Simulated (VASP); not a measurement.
Write the native input for VASP 6.6.1 that does the following.

```yaml
Task: single point
Functional: PBE
Dispersion: D3(BJ)
Potentials_or_basis: VASP PAW PBE potentials, release 64 (Sc_sv, Al)
Cutoff: 500 eV
k_mesh: 10 × 10 × 10
Occupations: gaussian, width 0.1 eV
Spin: no spin polarisation
Dipole_correction: no
Further_INCAR_settings: ALGO = Normal; EDIFF = 1e-06; NBANDS = 18
```

The structure of ScAl3 lies in POSCAR:

```
ScAl3
1.0
    3.9661568286      0.0000000000      0.0000000000
    0.0000000000      3.9661568286      0.0000000000
    0.0000000000      0.0000000000      3.9661568286
Sc Al
1 3
Direct
    0.0000000000      0.0000000000      0.0000000000
    0.5000000000      0.0000000000      0.5000000000
    0.0000000000      0.5000000000      0.5000000000
    0.5000000000      0.5000000000      0.0000000000
```

The input as run:

INCAR

```
ALGO = Normal
EDIFF = 1E-6
ENCUT = 500
GGA = PE
GGA_COMPAT = F
ISIF = 2
ISMEAR = 0
IVDW = 12
LASPH = T
LCHARG = F
LREAL = F
LWAVE = F
NBANDS = 18
NELM = 120
PREC = Accurate
SIGMA = 0.1
```

KPOINTS

```
k-points
0
Gamma
  10 10 10
```

Potentials or basis: VASP PAW PBE potentials, release 64 (Sc_sv, Al).

Command:

```bash
$ cat potpaw_PBE.64/Sc_sv/POTCAR potpaw_PBE.64/Al/POTCAR > POTCAR
$ mpirun -np 1 vasp_std > vasp.out
```

Results of the run:

```json
{
 "Pressure": "6.7 GPa",
 "Band gap on the k mesh": "zero (bands 10 and 11 overlap by 4.18 eV)",
 "Dispersion energy per atom": "-0.417 eV"
}
```

Caveat: the cell stands under pressure.

It took 58 s on 1 thread of Intel(R) Xeon(R) Processor (Emerald Rapids), on a shared host, peak memory 0.21 GiB.
